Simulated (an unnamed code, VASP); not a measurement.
# One calculation of BaTiO3, two programs

```
CELL_PARAMETERS angstrom
0.00000 2.85798 -2.87415
-3.96333 0.00000 0.00000
0.00000 11.76488 11.79544
ATOMIC_POSITIONS crystal
Ba 0.98753 0.00000 0.67124
Ba 0.99058 0.00000 0.18465
Ba 0.98905 0.00000 0.42795
Ti 0.47576 0.50000 0.06679
Ti 0.47424 0.50000 0.31008
Ti 0.47271 0.50000 0.55338
O 0.50944 0.00000 0.05861
O 0.50791 0.00000 0.30190
O 0.50639 0.00000 0.54520
O 0.01962 0.50000 0.05952
O 0.01810 0.50000 0.30281
O 0.01657 0.50000 0.54611
O 0.50496 0.50000 0.17778
O 0.50343 0.50000 0.42107
O 0.50191 0.50000 0.66437
```

Alike in both runs: task single point; functional r2SCAN; k mesh 6 × 6 × 2; occupations gaussian, width 0.05 eV; no spin polarisation.

```csv
,VASP,unnamed code
version,VASP 6.6.1,unnamed code
potentials or method,"VASP PAW PBE potentials, release 64 (Ba_sv, Ti_sv, O)","scalar-relativistic, plane waves, PAW"
plane-wave cutoff (eV),520,500
valence electrons in the cell,120,120
```

|  | VASP | unnamed code | unnamed code less VASP |
| --- | --- | --- | --- |
| gap on the k mesh at the Fermi level (eV) | none | none | - |
| pressure (GPa) | -1.5 | -2.8 | -1.29 |
| traceless stress, the component that is largest in VASP (GPa) | 0.82 | 0.90 | +0.079 |
| rms of the force components (eV/Å) | 0.533 | 0.515 | -0.0183 |

VASP's potentials were made for PBE, not for r2SCAN. Atom by atom the forces differ by 0.071 eV/Å (rms over components). A gap of «none» marks a metal or a gap that the smearing closes.

Neither program's run includes spin-orbit coupling.

Cost of the runs:

- unnamed code: 81 s of wall time on 2 threads of an Intel Xeon at 2.7 GHz, started by `dft run input.yaml --threads 2 --pin off --max-ram 5120MiB --backend cpu --events-out ev --progress --plain --runs-dir out`.

Each run was timed once on a host shared with other jobs, which can slow it. A run may also have computed things that aren't shown. The unnamed code was a development build.
